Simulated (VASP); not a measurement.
# BeZn2Te3 (Imm2) in VASP: relaxation of cell and atoms with PBE

Aim: the relaxation of cell and atoms of BeZn2Te3 with PBE.

All numbers are computed with VASP 6.6.1; they aren't measurements. Logs are shortened: lines on timing, memory, paths and dates and some standing lists are left out, and cuts for length are marked.

## (1) The cell of the first run

It takes space group Imm2 (No. 44, orthorhombic). The conventional cell has a = 4.170 Å, b = 12.520 Å, c = 5.900 Å, α = 90.00°, β = 90.00°, γ = 90.00°. Be (site symmetry mm2) has 4 Te at 2.55 to 2.56 Å within 3.4 Å. Zn (site symmetry m) has 4 Te at 2.55 to 2.56 Å within 3.4 Å. Within 3.4 Å of Te (site symmetry m) lie 3 Zn at 2.55 to 2.56 Å and 1 Be at 2.56 Å. Within 3.4 Å of Te (site symmetry mm2) lie 2 Be at 2.55 Å and 2 Zn at 2.56 Å.

## (2) Relaxation of cell and atoms, PBE

The input, INCAR:

```
PREC     = Accurate       # precision mode
ENCUT    = 600            # plane-wave cutoff, eV
EDIFF    = 1E-7           # SCF threshold, eV
ISMEAR   = 0              # smearing method
SIGMA    = 0.2            # smearing width, eV
LREAL    = False          # projectors in reciprocal space
LASPH    = True           # aspherical terms in the spheres
NELM     = 120            # most SCF steps
ALGO     = Normal         # electronic algorithm
ISIF     = 3              # what is computed and relaxed
LWAVE    = False          # write WAVECAR
LCHARG   = False          # write CHGCAR
GGA      = PE             # functional
IBRION   = 2              # ionic algorithm
NSW      = 36             # ionic steps
EDIFFG   = -0.08          # ionic threshold
GGA_COMPAT= False        
NELMIN   = 4
```

The input, KPOINTS:

```
Automatic mesh
0
Gamma
  5 5 5
```

The input, POSCAR:

```
BeZn2Te3
1.0
   -2.0850000000      6.2600000000      2.9500000000
    2.0850000000     -6.2600000000      2.9500000000
    2.0850000000      6.2600000000     -2.9500000000
Be Zn Te
1 2 3
Direct
    0.0000000000      0.0000000000      0.0000000000
    0.3333300000      0.0000000000      0.3333300000
    0.6666700000      0.0000000000      0.6666700000
    0.0833300000      0.2500000000      0.8333300000
    0.4166700000      0.2500000000      0.1666700000
    0.7500000000      0.2500000000      0.5000000000
```

Potentials or basis: VASP PAW PBE potentials, release 64 (Be, Zn, Te).

Started as:

```sh
$ cat potpaw_PBE.64/Be/POTCAR potpaw_PBE.64/Zn/POTCAR potpaw_PBE.64/Te/POTCAR > POTCAR
$ mpirun -np 1 vasp_std > vasp.out
```

OUTCAR:

```text
PREC = Accurate
   ENCUT = 600
   EDIFF = 1E-7
   ISMEAR = 0
   LREAL = False
   LASPH = True
   NELM = 120
   ISIF = 3
   GGA = PE
   IBRION = 2
   NSW = 36
   EDIFFG = -0.08
   NELMIN = 4

 ion  position               nearest neighbor table
   1  0.000  0.000  0.000-   6 2.55   6 2.55   4 2.56   5 2.56
   2  0.333  0.000  0.333-   4 2.55   4 2.55   5 2.56   6 2.56
   3  0.667  0.000  0.667-   5 2.55   5 2.55   4 2.56   6 2.56
   4  0.083  0.250  0.833-   2 2.55   2 2.55   3 2.56   1 2.56
   5  0.417  0.250  0.167-   3 2.55   3 2.55   2 2.56   1 2.56
   6  0.750  0.250  0.500-   1 2.55   1 2.55   3 2.56   2 2.56

  LATTYP: Found a body centered orthorhombic cell.
 ALAT       =     4.1700000000
 B/A-ratio  =     1.4148681055
 C/A-ratio  =     3.0023980815

  Lattice vectors:

 A1 = (   2.0850000000,  -6.2600000000,  -2.9500000000)
 A2 = (  -2.0850000000,  -6.2600000000,   2.9500000000)
 A3 = (  -2.0850000000,   6.2600000000,  -2.9500000000)

Analysis of symmetry for initial positions (statically):
=====================================================================
 Subroutine PRICEL returns:
 Original cell was already a primitive cell.

 Routine SETGRP: Setting up the symmetry group for a
 body centered orthorhombic supercell.

 Subroutine GETGRP returns: Found  4 space group operations
 (whereof  4 operations were pure point group operations)
 out of a pool of  8 trial point group operations.

The static configuration has the point symmetry C_2v.

Analysis of symmetry for dynamics (positions and initial velocities):
=====================================================================
 Subroutine PRICEL returns:
 Original cell was already a primitive cell.

 Routine SETGRP: Setting up the symmetry group for a
 body centered orthorhombic supercell.

 Subroutine GETGRP returns: Found  4 space group operations
 (whereof  4 operations were pure point group operations)
 out of a pool of  8 trial point group operations.

The dynamic configuration has the point symmetry C_2v.

 Subroutine INISYM returns: Found  4 space group operations
 (whereof  4 operations are pure point group operations),
 and found     1 'primitive' translations

----------------------------------------------------------------------------------------

                                     Primitive cell

  volume of cell :     154.0148

  direct lattice vectors                    reciprocal lattice vectors
    -2.085000000  6.260000000  2.950000000     0.000000000  0.079872204  0.169491525
     2.085000000 -6.260000000  2.950000000     0.239808153  0.000000000  0.169491525
     2.085000000  6.260000000 -2.950000000     0.239808153  0.079872204  0.000000000

  length of vectors
     7.227539346  7.227539346  7.227539346     0.187368477  0.293658522  0.252759806

  position of ions in fractional coordinates (direct lattice)
     0.000000000  0.000000000  0.000000000
     0.333330000  0.000000000  0.333330000
     0.666670000  0.000000000  0.666670000
     0.083330000  0.250000000  0.833330000
     0.416670000  0.250000000  0.166670000
     0.750000000  0.250000000  0.500000000

  ion indices of the primitive-cell ions
   primitive index   ion index
                 1           1
                 2           2
                 3           3
                 4           4
                 5           5
                 6           6

----------------------------------------------------------------------------------------

 KPOINTS: Automatic mesh

Automatic generation of k-mesh.
 Grid dimensions read from file:
 generate k-points for:    5    5    5

 Generating k-lattice:

  Cartesian coordinates                     Fractional coordinates (reciprocal lattice)
     0.000000000  0.015974441  0.033898305     0.200000000  0.000000000 -0.000000000
     0.047961631  0.000000000  0.033898305     0.000000000  0.200000000  0.000000000
     0.047961631  0.015974441  0.000000000    -0.000000000  0.000000000  0.200000000

  Length of vectors
     0.037473695  0.058731704  0.050551961

  Shift w.r.t. Gamma in fractional coordinates (k-lattice)
     0.000000000  0.000000000  0.000000000

 Subroutine IBZKPT returns following result:
 ===========================================

 Found     27 irreducible k-points:

 Following reciprocal coordinates:
            Coordinates               Weight
  0.000000  0.000000  0.000000      1.000000
  0.200000  0.000000 -0.000000      4.000000
  0.400000 -0.000000  0.000000      4.000000
 -0.000000  0.200000  0.000000      4.000000
  0.200000  0.200000  0.000000      8.000000
  0.400000  0.200000  0.000000      8.000000
[... 16 lines left out ...]
 -0.400000 -0.200000  0.200000      4.000000
 -0.200000 -0.200000  0.200000      2.000000
 [... further k-points ...]
   k-points           NKPTS =     27   k-points in BZ     NKDIM =     27   number of bands    NBANDS=     26
   number of dos      NEDOS =    301   number of ions     NIONS =      6
   total plane-waves  NPLWV = 216000
   dimension x,y,z NGX =    60 NGY =   60 NGZ =   60
   dimension x,y,z NGXF=   120 NGYF=  120 NGZF=  120
   ions per type =               1   2   3
   NGX,Y,Z   is equivalent  to a cutoff of  13.80, 13.80, 13.80 a.u.
   NGXF,Y,Z  is equivalent  to a cutoff of  27.60, 27.60, 27.60 a.u.
 SYSTEM =  unknown system
   PREC   = accura    normal or accurate (medium, high low for compatibility)
   ISTART =      0    job   : 0-new  1-cont  2-samecut
   ICHARG =      2    charge: 1-file 2-atom 10-const
   ISPIN  =      1    spin polarized calculation?
   LNONCOLLINEAR =      F non collinear calculations
   LSORBIT =      F    spin-orbit coupling
   LASPH  =      T    aspherical Exc in radial PAW
   ENCUT  =  600.0 eV  44.10 Ry    6.64 a.u.  14.44 14.44 14.44*2*pi/ulx,y,z
   NELM   =    120;   NELMIN=  4; NELMDL= -5     # of ELM steps
   EDIFF  = 0.1E-06   stopping-criterion for ELM
   LREAL  =      F    real-space projection
   EDIFFG = -.8E-01   stopping-criterion for IOM
   NSW    =     36    number of steps for IOM
   IBRION =      2    ionic relax: 0-MD 1-quasi-New 2-CG
   NFREE  =      1    steps in history (QN), initial steepest desc. (CG)
   ISIF   =      3    stress and relaxation
   ISYM   =      2    0-nonsym 1-usesym 2-fastsym
   POTIM  = 0.5000    time-step for ionic-motion
   TEBEG  =    0.0;   TEEND  =   0.0 temperature during run
   PSTRESS=    0.0 pullay stress
   NELECT =      44.0000    total number of electrons
   NUPDOWN=      -1.0000    fix difference up-down
   EMIN   =  10.00;   EMAX   =-10.00  energy-range for DOS
   EFERMI =   0.00;   METHOD = LEGACY
   ISMEAR =     0;   SIGMA  =   0.20  broadening in eV -4-tet -1-fermi 0-gaus
   EFERMI_NEDOS =   21; number of points for ismear=-14 and -15
   IALGO  =     38    algorithm
   IMIX   =      4    mixing-type and parameters
     AMIX     =   0.40;   BMIX     =  1.00
     AMIX_MAG =   1.60;   BMIX_MAG =  1.00
  volume/ion in A,a.u.               =      25.67       173.22
  Fermi-wavevector in a.u.,A,eV,Ry     =   1.078214  2.037529 15.817388  1.162545
  Thomas-Fermi vector in A             =   2.214147
   LORBIT       =      0    0 simple, 1 ext, 2 COOP (PROOUT), +10 PAW based schemes
   GGA     = PE    functional components
   LHFCALC =     F    Hartree Fock is set to
   AEXX    =    0.0000 exact exchange contribution
   IVDW    =     0    specifies the selected vdW correction
   LEPSILON=     F    determine dielectric tensor
   LRPA    =     F    only Hartree local field effects (RPA)
 conjugate gradient relaxation of ions
 non-spin polarized calculation
 Gauss-broadening in eV      SIGMA  =   0.20
  energy-cutoff  :      600.00
  volume of cell :      154.01
 maximum number of plane-waves:      5174
 NGX is ok and might be reduce to    60

--------------------------------------- Ionic step        1  -------------------------------------------

 number of electron      44.0000010 magnetization

 Free energy of the ion-electron system (eV)
  ---------------------------------------------------
  ext. energy  EPLUGINS =         0.00000000
  ---------------------------------------------------
  free energy    TOTEN  =       -17.52808536 eV

  energy without entropy =      -17.52808536  energy(sigma->0) =      -17.52808536

------------------------ aborting loop because EDIFF is reached ----------------------------------------

  FORCE on cell =-STRESS in cart. coord.  units (eV):
  Direction    XX          YY          ZZ          XY          YZ          ZX
  --------------------------------------------------------------------------------------
  -------------------------------------------------------------------------------------
  Total        3.8482887      3.5885441      3.6205429      0.0000000      0.0000000      0.0000000
  in kB       40.0327877     37.3307290     37.6636043      0.0000000      0.0000000      0.0000000
  external PRESSURE =      38.3423737 kB  Pullay stress =       0.0000000 kB
[... 225 lines left out ...]
  energy  without entropy=      -17.9110904147  energy(sigma->0) =      -17.91109041

--------------------------------------- Ionic step        7  -------------------------------------------

 number of electron      44.0000002 magnetization

 Free energy of the ion-electron system (eV)
  ---------------------------------------------------
  ext. energy  EPLUGINS =         0.00000000
  ---------------------------------------------------
  free energy    TOTEN  =       -17.91273008 eV

  energy without entropy =      -17.91273008  energy(sigma->0) =      -17.91273008

 E-fermi :   4.3135     XC(G=0):  -8.8672

 val. band max:        3.4929151239   @ k =   0.0000   0.0000   0.0000
 cond. band min:       5.2166850298   @ k =   0.0000   0.0000   0.0000
 fundamental gap:      1.7237699060
 Fermi energy:         4.3135379353

 k-point     1 :       0.0000    0.0000    0.0000
  band No.  band energies     occupation
      1      -8.2913      2.00000
      2      -7.1273      2.00000
      3      -7.0057      2.00000
      4      -3.3279      2.00000
      5      -3.3149      2.00000
      6      -3.3065      2.00000
[... 685 lines left out ...]
     25       6.6857      0.00000
     26       7.1690      0.00000

 [... further k-points ...]

------------------------ aborting loop because EDIFF is reached ----------------------------------------

  FORCE on cell =-STRESS in cart. coord.  units (eV):
  Direction    XX          YY          ZZ          XY          YZ          ZX
  --------------------------------------------------------------------------------------
  -------------------------------------------------------------------------------------
  Total       -0.0517504     -0.0463512      0.0179451      0.0000000      0.0000000      0.0000000
  in kB       -0.5092440     -0.4561136      0.1765865      0.0000000      0.0000000      0.0000000
  external PRESSURE =      -0.2629237 kB  Pullay stress =       0.0000000 kB
[... 21 lines left out ...]
  FREE ENERGIE OF THE ION-ELECTRON SYSTEM (eV)
  ---------------------------------------------------
  free  energy   TOTEN  =       -17.9127300784 eV

  energy  without entropy=      -17.9127300783  energy(sigma->0) =      -17.91273008

 reached required accuracy - stopping structural energy minimisation
```

Run time: 34 min. Hardware: 1 thread of Oxide Virtual Turin-like, shared host; peak memory 0.54 GiB.

What came out:

- Free energy: -17.9127 eV
- Relaxed volume: 27.14 Å³/atom
- Relaxed cell: a = 7.355 Å, b = 7.355 Å, c = 7.355 Å, α = 146.40°, β = 60.10°, γ = 131.73°
- Space group after relaxing (to 0.1 Å): Imm2 (No. 44)
- Energy gained by relaxing: 64.1 meV/atom
- Ionic steps: 7
- Pressure after relaxing: 0.0 GPa
- Largest force after relaxing: 0.079 eV/Å
- Band gap on the k mesh: 1.72 eV

Forces in eV/Å, atoms in the order of the input:
```
Be   0.000  0.000 -0.024
Zn   0.000  0.074  0.026
Zn   0.000 -0.074  0.026
Te   0.000 -0.016 -0.016
Te   0.000  0.016 -0.016
Te   0.000  0.000  0.005
```

The path:
```tsv
step	energy change (eV)	largest force (eV/Å)	pressure (GPa)	volume (Å³)
1	0.0000	1.4181	3.83	154.01
2	-0.2761	0.6245	-1.21	168.12
3	-0.2761	0.6196	-1.23	168.22
4	-0.3517	0.3553	-0.67	165.46
5	-0.3830	0.1050	0.12	162.33
6	-0.3830	0.1043	0.10	162.45
7	-0.3846	0.0785	-0.03	162.82
```

Final structure:
```yaml
crystal:
  lattice:
    - [-2.12572, 6.36680, 3.00754]
    - [2.12572, -6.36680, 3.00754]
    - [2.12572, 6.36680, -3.00754]
  atoms:
    - { symbol: Be, position: [0.00053, 0.00053, 0.00000] }
    - { symbol: Zn, position: [0.33474, 0.00038, 0.33435] }
    - { symbol: Zn, position: [0.66603, 0.00038, 0.66565] }
    - { symbol: Te, position: [0.07875, 0.23608, 0.84267] }
    - { symbol: Te, position: [0.39341, 0.23608, 0.15733] }
    - { symbol: Te, position: [0.77656, 0.27656, 0.50000] }
```

Levels at points of the mesh, in eV from the valence-band top:
```csv
k point,band 20,band 21,band 22,band 23,band 24,band 25
"(0.00, 0.00, 0.00)",-0.07,-0.06,0.00,1.72,2.68,3.19
```

Caveat: spin-orbit coupling is left out, which moves the levels of the heavy elements; the relaxation stopped at a loose force limit of 0.08 eV/Å, so its end isn't a converged minimum.
